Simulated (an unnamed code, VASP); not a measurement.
# PbF2 in VASP and in the unnamed code

Contents of POSCAR:

```
PbF2
1.0
    5.8916182408      0.0000000000      0.0000000000
    0.0000000000      2.9458159690      2.9458164277
    0.0000000000     -2.9458159690      2.9458164277
Pb F
2 4
Direct
    0.5000000000      0.9699092238      0.9699092238
    0.0000000000      0.4699092238      0.4699092238
    0.7500052183      0.9699224585      0.4699213178
    0.2499947817      0.4699213178      0.9699224585
    0.7499947817      0.4699224585      0.9699213178
    0.2500052183      0.9699213178      0.4699224585
```

Contents of INCAR.step1:

```
  PREC = Accurate
  ENCUT = 520
  EDIFF = 1E-5
  ISMEAR = 0
  SIGMA = 0.01
  LREAL = F
  LASPH = T
  NELM = 60
  ALGO = Normal
  ISIF = 2
  LWAVE = T
  LCHARG = F
  GGA = PE
  NBANDS = 37
  KPAR = 4
```

File INCAR.step2:

```
  PREC = Accurate
  ENCUT = 520
  EDIFF = 1E-6
  ISMEAR = 0
  SIGMA = 0.01
  LREAL = F
  LASPH = T
  NELM = 60
  ALGO = Normal
  ISIF = 2
  LWAVE = F
  LCHARG = F
  GGA = PE
  LHFCALC = T
  AEXX = 0.25
  PRECFOCK = Fast
  ISTART = 1
  NBANDS = 37
  KPAR = 4
```

The input KPOINTS:

```
Automatic mesh
0
Gamma
  4 4 4
```

Input for the unnamed code:

```yaml
crystal:
  lattice:
    - [5.8916182408, 0.0, 0.0]
    - [0.0, 2.945815969, 2.9458164277]
    - [0.0, -2.945815969, 2.9458164277]
  atoms:
    - { symbol: Pb, position: [0.5, 0.9699092238, 0.9699092238] }
    - { symbol: Pb, position: [0.0, 0.4699092238, 0.4699092238] }
    - { symbol: F, position: [0.7500052183, 0.9699224585, 0.4699213178] }
    - { symbol: F, position: [0.2499947817, 0.4699213178, 0.9699224585] }
    - { symbol: F, position: [0.7499947817, 0.4699224585, 0.9699213178] }
    - { symbol: F, position: [0.2500052183, 0.9699213178, 0.4699224585] }
kpoints:
  mp_grid: { grid: [4, 4, 4] }
  band_path:
    path:
      - [0.0, 0.0, 0.0]
      - [0.0, 0.5000003615, -0.5000003615]
      - [0.2499995995, 0.6250004714, -0.3750002517]
      - [0.7499987986, 0.3750002711, -0.3750002711]
      - [0.4999991991, 0.5000004005, 3.89e-08]
      - [0.4999991991, 0.5000003615, -0.5000003615]
      - [0.0, 0.4500003254, -0.4500003254]
    npoints: 1
hamiltonian:
  xc: pbe0
scf:
  occupations: { method: fixed }
  n_extra_bands: 5
output:
  forces: true
  stress: true
  eigenvalues: true
```

Alike in both runs: task single point; functional PBE0; k mesh 4 × 4 × 4; no spin polarisation.

```csv
,VASP,unnamed code
version,VASP 6.6.1,unnamed code
potentials or method,"VASP PAW PBE potentials, release 64 (Pb_d, F)","plane waves, PAW"
plane-wave cutoff (eV),520,420
occupations,"gaussian, width 0.01 eV",fixed
valence electrons in the cell,56,56
```

The unnamed code gave:

| Item | Value |
| --- | --- |
| gap on the k mesh at the Fermi level (eV) | 6.44 |
| pressure (GPa) | 2.2 |

Which values does VASP return?

gap on the k mesh at the Fermi level (eV): 6.44; pressure (GPa): 2.1.

The unnamed code's warnings: near symmetry operation missed by atoms, stress exchange threshold loose, stress scf threshold loose, structure snapped to symmetry, symmetry narrowed to a group.

Neither program's run includes spin-orbit coupling.

Time and hardware:

- unnamed code: 32 s of wall time on 4 threads of an AMD EPYC 9R45 (Zen 5), started by `dft run input.yaml --threads 4 --pin off --max-ram 5529MiB --backend cpu --events-out ev --progress --plain --runs-dir out`.

Each time is that of a single run on a shared host, so it is rough. A time includes anything else that the run computed. The unnamed code was a development build.
